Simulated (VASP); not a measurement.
# InSe2 (P4/nmm) in VASP: notebook

The runs below take InSe2 through single point, with PBE.

Everything below comes from runs of VASP 6.6.1. Logs are shortened: lines on timing, memory, paths and dates and some standing lists are left out, and cuts for length are marked.

**1. The cell of the first run**

It takes space group P4/nmm (No. 129, tetragonal). The conventional cell has a = 3.732 Å, b = 3.732 Å, c = 8.954 Å, α = 90.00°, β = 90.00°, γ = 90.00°. Within 3.8 Å of In (site symmetry 4mm) lie 9 Se at 2.71 to 3.24 Å and 4 In at 3.73 Å. Within 3.8 Å of Se (site symmetry 4mm) lie 5 In at 2.71 to 3.02 Å and 12 Se at 3.57 to 3.77 Å. Within 3.5 Å of Se (site symmetry -4m2) lie 4 Se at 2.64 Å and 4 In at 3.24 Å.

**2. Single point, PBE (strain -0.040 along x and y, -0.080 along z)**

Input file INCAR:

```
SYSTEM = InSe2
  PREC = Accurate
  ENCUT = 520
  EDIFF = 1E-6
  ISMEAR = 0
  SIGMA = 0.15
  LREAL = .FALSE.
  LASPH = .TRUE.
  NELM = 80
  ALGO = Normal
  ISIF = 2
  LWAVE = .FALSE.
  LCHARG = .TRUE.
  GGA = PE
  LELF = .TRUE.
  LVHAR = .TRUE.
  NBANDS = 34
```

Input file KPOINTS:

```
regular mesh
0
G
  12 12 6
  0 0 0
```

Input file POSCAR:

```
InSe2
1.0
    3.7318975417      0.0000000000      0.0000000000
    0.0000000000      3.7318975417      0.0000000000
    0.0000000000      0.0000000000      8.9539321634
In Se
2 4
Direct
    0.0000000000      0.5000000000      0.7035851637
    0.5000000000      0.0000000000      0.2964148363
    0.0000000000      0.5000000000      0.3657877574
    0.5000000000      0.0000000000      0.6342122426
    0.0000000000      0.0000000000      0.0000000000
    0.5000000000      0.5000000000      0.0000000000
```

Potentials or basis: VASP PAW PBE potentials, release 64 (In_d, Se).

On the command line:

```sh
$ cat potpaw_PBE.64/In_d/POTCAR potpaw_PBE.64/Se/POTCAR > POTCAR
$ mpirun -np 1 vasp_std > vasp.out
```

OUTCAR:

```text
SYSTEM = InSe2
   PREC = Accurate
   ENCUT = 520
   EDIFF = 1E-6
   ISMEAR = 0
   LREAL = .FALSE.
   LASPH = .TRUE.
   NELM = 80
   ISIF = 2
   GGA = PE

 ion  position               nearest neighbor table
   1  0.000  0.500  0.704-   4 2.71   4 2.71   4 2.71   4 2.71   3 3.02   5 3.24   6 3.24   6 3.24
                             5 3.24
   2  0.500  0.000  0.296-   3 2.71   3 2.71   3 2.71   3 2.71   4 3.02   6 3.24   6 3.24   5 3.24
                             5 3.24
   3  0.000  0.500  0.366-   2 2.71   2 2.71   2 2.71   2 2.71   1 3.02
   4  0.500  0.000  0.634-   1 2.71   1 2.71   1 2.71   1 2.71   2 3.02
   5  0.000  0.000  0.000-   6 2.64   6 2.64   6 2.64   6 2.64   2 3.24   2 3.24   1 3.24   1 3.24

   6  0.500  0.500  0.000-   5 2.64   5 2.64   5 2.64   5 2.64   2 3.24   1 3.24   1 3.24   2 3.24

  LATTYP: Found a simple tetragonal cell.
 ALAT       =     3.7318975417
 C/A-ratio  =     2.3992974253

  Lattice vectors:

 A1 = (   3.7318975417,   0.0000000000,   0.0000000000)
 A2 = (   0.0000000000,   3.7318975417,   0.0000000000)
 A3 = (   0.0000000000,   0.0000000000,   8.9539321634)

Analysis of symmetry for initial positions (statically):
=====================================================================
 Subroutine PRICEL returns:
 Original cell was already a primitive cell.

 Routine SETGRP: Setting up the symmetry group for a
 simple tetragonal supercell.

 Subroutine GETGRP returns: Found 16 space group operations
 (whereof  8 operations were pure point group operations)
 out of a pool of 16 trial point group operations.

The static configuration has the point symmetry D_2d.
 The point group associated with its full space group is D_4h.

Analysis of symmetry for dynamics (positions and initial velocities):
=====================================================================
 Subroutine PRICEL returns:
 Original cell was already a primitive cell.

 Routine SETGRP: Setting up the symmetry group for a
 simple tetragonal supercell.

 Subroutine GETGRP returns: Found 16 space group operations
 (whereof  8 operations were pure point group operations)
 out of a pool of 16 trial point group operations.

The dynamic configuration has the point symmetry D_2d.
 The point group associated with its full space group is D_4h.

 Subroutine INISYM returns: Found 16 space group operations
 (whereof  8 operations are pure point group operations),
 and found     1 'primitive' translations

----------------------------------------------------------------------------------------

                                     Primitive cell

  volume of cell :     124.7019

  direct lattice vectors                    reciprocal lattice vectors
     3.731897542  0.000000000  0.000000000     0.267960197  0.000000000  0.000000000
     0.000000000  3.731897542  0.000000000     0.000000000  0.267960197  0.000000000
     0.000000000  0.000000000  8.953932163     0.000000000  0.000000000  0.111682776

  length of vectors
     3.731897542  3.731897542  8.953932163     0.267960197  0.267960197  0.111682776

  position of ions in fractional coordinates (direct lattice)
     0.000000000  0.500000000  0.703585164
     0.500000000  0.000000000  0.296414836
     0.000000000  0.500000000  0.365787757
     0.500000000  0.000000000  0.634212243
     0.000000000  0.000000000  0.000000000
     0.500000000  0.500000000  0.000000000

  ion indices of the primitive-cell ions
   primitive index   ion index
                 1           1
                 2           2
                 3           3
                 4           4
                 5           5
                 6           6

----------------------------------------------------------------------------------------

 KPOINTS: regular mesh

Automatic generation of k-mesh.
 Grid dimensions read from file:
 generate k-points for:   12   12    6

 Generating k-lattice:

  Cartesian coordinates                     Fractional coordinates (reciprocal lattice)
     0.022330016  0.000000000  0.000000000     0.083333333  0.000000000  0.000000000
     0.000000000  0.022330016  0.000000000     0.000000000  0.083333333  0.000000000
     0.000000000  0.000000000  0.018613796     0.000000000  0.000000000  0.166666667

  Length of vectors
     0.022330016  0.022330016  0.018613796

  Shift w.r.t. Gamma in fractional coordinates (k-lattice)
     0.000000000  0.000000000  0.000000000

 Subroutine IBZKPT returns following result:
 ===========================================

 Found    112 irreducible k-points:

 Following reciprocal coordinates:
            Coordinates               Weight
  0.000000  0.000000  0.000000      1.000000
  0.083333  0.000000  0.000000      4.000000
  0.166667  0.000000  0.000000      4.000000
  0.250000  0.000000  0.000000      4.000000
  0.333333  0.000000  0.000000      4.000000
  0.416667  0.000000  0.000000      4.000000
[... 16 lines left out ...]
  0.333333  0.333333  0.000000      4.000000
  0.416667  0.333333  0.000000      8.000000
 [... further k-points ...]
   k-points           NKPTS =    112   k-points in BZ     NKDIM =    112   number of bands    NBANDS=     34
   number of dos      NEDOS =    301   number of ions     NIONS =      6
   total plane-waves  NPLWV =  54880
   dimension x,y,z NGX =    28 NGY =   28 NGZ =   70
   dimension x,y,z NGXF=    56 NGYF=   56 NGZF=  140
   ions per type =               2   4
   NGX,Y,Z   is equivalent  to a cutoff of  12.47, 12.47, 13.00 a.u.
   NGXF,Y,Z  is equivalent  to a cutoff of  24.95, 24.95, 25.99 a.u.
 SYSTEM =  InSe2
   PREC   = accura    normal or accurate (medium, high low for compatibility)
   ISTART =      0    job   : 0-new  1-cont  2-samecut
   ICHARG =      2    charge: 1-file 2-atom 10-const
   ISPIN  =      1    spin polarized calculation?
   LNONCOLLINEAR =      F non collinear calculations
   LSORBIT =      F    spin-orbit coupling
   LASPH  =      T    aspherical Exc in radial PAW
   ENCUT  =  520.0 eV  38.22 Ry    6.18 a.u.   6.94  6.94 16.65*2*pi/ulx,y,z
   NELM   =     80;   NELMIN=  2; NELMDL= -5     # of ELM steps
   EDIFF  = 0.1E-05   stopping-criterion for ELM
   LREAL  =      F    real-space projection
   EDIFFG = 0.1E-04   stopping-criterion for IOM
   NSW    =      0    number of steps for IOM
   IBRION =     -1    ionic relax: 0-MD 1-quasi-New 2-CG
   NFREE  =      0    steps in history (QN), initial steepest desc. (CG)
   ISIF   =      2    stress and relaxation
   ISYM   =      2    0-nonsym 1-usesym 2-fastsym
   POTIM  = 0.5000    time-step for ionic-motion
   TEBEG  =    0.0;   TEEND  =   0.0 temperature during run
   PSTRESS=    0.0 pullay stress
   NELECT =      50.0000    total number of electrons
   NUPDOWN=      -1.0000    fix difference up-down
   EMIN   =  10.00;   EMAX   =-10.00  energy-range for DOS
   EFERMI =   0.00;   METHOD = LEGACY
   ISMEAR =     0;   SIGMA  =   0.15  broadening in eV -4-tet -1-fermi 0-gaus
   EFERMI_NEDOS =   21; number of points for ismear=-14 and -15
   IALGO  =     38    algorithm
   IMIX   =      4    mixing-type and parameters
     AMIX     =   0.40;   BMIX     =  1.00
     AMIX_MAG =   1.60;   BMIX_MAG =  1.00
  volume/ion in A,a.u.               =      20.78       140.26
  Fermi-wavevector in a.u.,A,eV,Ry     =   1.207185  2.281248 19.827704  1.457295
  Thomas-Fermi vector in A             =   2.342830
   LORBIT       =      0    0 simple, 1 ext, 2 COOP (PROOUT), +10 PAW based schemes
   GGA     = PE    functional components
   LHFCALC =     F    Hartree Fock is set to
   AEXX    =    0.0000 exact exchange contribution
   IVDW    =     0    specifies the selected vdW correction
   LEPSILON=     F    determine dielectric tensor
   LRPA    =     F    only Hartree local field effects (RPA)
 non-spin polarized calculation
 Gauss-broadening in eV      SIGMA  =   0.15
  energy-cutoff  :      520.00
  volume of cell :      124.70
 maximum number of plane-waves:      3388
 NGX is ok and might be reduce to    28

 number of electron      50.0000012 magnetization

 Free energy of the ion-electron system (eV)
  ---------------------------------------------------
  ext. energy  EPLUGINS =         0.00000000
  ---------------------------------------------------
  free energy    TOTEN  =       -19.65945498 eV

  energy without entropy =      -19.64577435  energy(sigma->0) =      -19.65261467

 E-fermi :   6.8925     XC(G=0): -10.6294

 val. band max:        6.8815768973   @ k =   0.0833   0.0833   0.5000
 cond. band min:       6.8972866124   @ k =   0.0833   0.0833   0.3333
 fundamental gap:      0.0157097151
 Fermi energy:         6.8924719661

 k-point     1 :       0.0000    0.0000    0.0000
  band No.  band energies     occupation
      1      -9.2198      2.00000
      2      -8.1772      2.00000
      3      -8.1290      2.00000
      4      -7.7930      2.00000
      5      -7.7850      2.00000
      6      -7.7023      2.00000
[... 26 lines left out ...]
     33      13.3158      0.00000
     34      13.3496      0.00000

 k-point     2 :       0.0833    0.0000    0.0000
  band No.  band energies     occupation
      1      -9.1560      2.00000
      2      -8.1581      2.00000
      3      -8.1015      2.00000
      4      -7.7869      2.00000
      5      -7.7788      2.00000
      6      -7.7102      2.00000
[... 26 lines left out ...]
     33      13.1889      0.00000
     34      13.4371      0.00000

 k-point     3 :       0.1667    0.0000    0.0000
  band No.  band energies     occupation
      1      -8.9662      2.00000
      2      -8.1066      2.00000
      3      -8.0286      2.00000
      4      -7.7710      2.00000
      5      -7.7622      2.00000
      6      -7.7297      2.00000
[... 26 lines left out ...]
     33      12.7720      0.00000
     34      13.5790      0.00000
[... 704 lines left out ...]
 k-point    23 :       0.3333    0.3333    0.0000
  band No.  band energies     occupation
      1      -8.2126      2.00000
      2      -8.2102      2.00000
      3      -7.8566      2.00000
      4      -7.7722      2.00000
      5      -7.7540      2.00000
      6      -7.7357      2.00000
[... 26 lines left out ...]
     33      13.0113      0.00000
     34      14.7418      0.00000

 k-point    24 :       0.4167    0.3333    0.0000
  band No.  band energies     occupation
      1      -8.2655      2.00000
      2      -8.2628      2.00000
      3      -7.8189      2.00000
      4      -7.7864      2.00000
      5      -7.7437      2.00000
      6      -7.7326      2.00000
[... 26 lines left out ...]
     33      13.5801      0.00000
     34      14.5738      0.00000

 [... further k-points ...]

------------------------ aborting loop because EDIFF is reached ----------------------------------------

  FORCE on cell =-STRESS in cart. coord.  units (eV):
  Direction    XX          YY          ZZ          XY          YZ          ZX
  --------------------------------------------------------------------------------------
  -------------------------------------------------------------------------------------
  Total       10.3813697     10.3813697      6.8493657      0.0000000      0.0000000      0.0000000
  in kB      133.3804008    133.3804008     88.0010210      0.0000000      0.0000000      0.0000000
  external PRESSURE =     118.2539409 kB  Pullay stress =       0.0000000 kB

 VOLUME and BASIS-vectors are now :
 -----------------------------------------------------------------------------
  energy-cutoff  :      520.00
  volume of cell :      124.70
      direct lattice vectors                 reciprocal lattice vectors
     3.731897542  0.000000000  0.000000000     0.267960197  0.000000000  0.000000000
     0.000000000  3.731897542  0.000000000     0.000000000  0.267960197  0.000000000
     0.000000000  0.000000000  8.953932163     0.000000000  0.000000000  0.111682776

 POSITION                                       TOTAL-FORCE (eV/Angst)
 -----------------------------------------------------------------------------------
      0.00000      1.86595      6.29985        -0.000000      0.000000      0.254279
      1.86595      0.00000      2.65408         0.000000      0.000000     -0.254279
      0.00000      1.86595      3.27524         0.000000      0.000000      0.149131
      1.86595      0.00000      5.67869        -0.000000      0.000000     -0.149131
      0.00000      0.00000      0.00000         0.000000     -0.000000      0.000000
      1.86595      1.86595      0.00000         0.000000      0.000000      0.000000
 -----------------------------------------------------------------------------------
    total drift:                                0.000000      0.000000      0.000000

  FREE ENERGIE OF THE ION-ELECTRON SYSTEM (eV)
  ---------------------------------------------------
  free  energy   TOTEN  =       -19.6594549765 eV

  energy  without entropy=      -19.6457743536  energy(sigma->0) =      -19.65261467
```

Wall time 6.8 min (1 thread of AMD EPYC 7R13 (Zen 3), shared host); peak memory 0.45 GiB.

What came out:

```
Free energy            : -19.6595 eV
Pressure               : 11.8 GPa
Largest force          : 0.254 eV/Å
Band gap on the k mesh : zero (bands 25 and 26 overlap by 2.63 eV)
```

Forces on the atoms (eV/Å):
```
In   0.000  0.000  0.254
In   0.000  0.000 -0.254
Se   0.000  0.000  0.149
Se   0.000  0.000 -0.149
Se   0.000  0.000  0.000
Se   0.000  0.000  0.000
```

Stress tensor (GPa, compression positive):
```
13.34  0.00  0.00
 0.00 13.34  0.00
 0.00  0.00  8.80
```

Caveat: the cell differs from its parent crystal (strain -0.040 along x and y, -0.080 along z); the cell stands under pressure; spin-orbit coupling is left out, which moves the levels of the heavy elements.

(Continued in part 2 of 2.)

The gap in the log of VASP goes by the Fermi energy; the results here count the filled bands.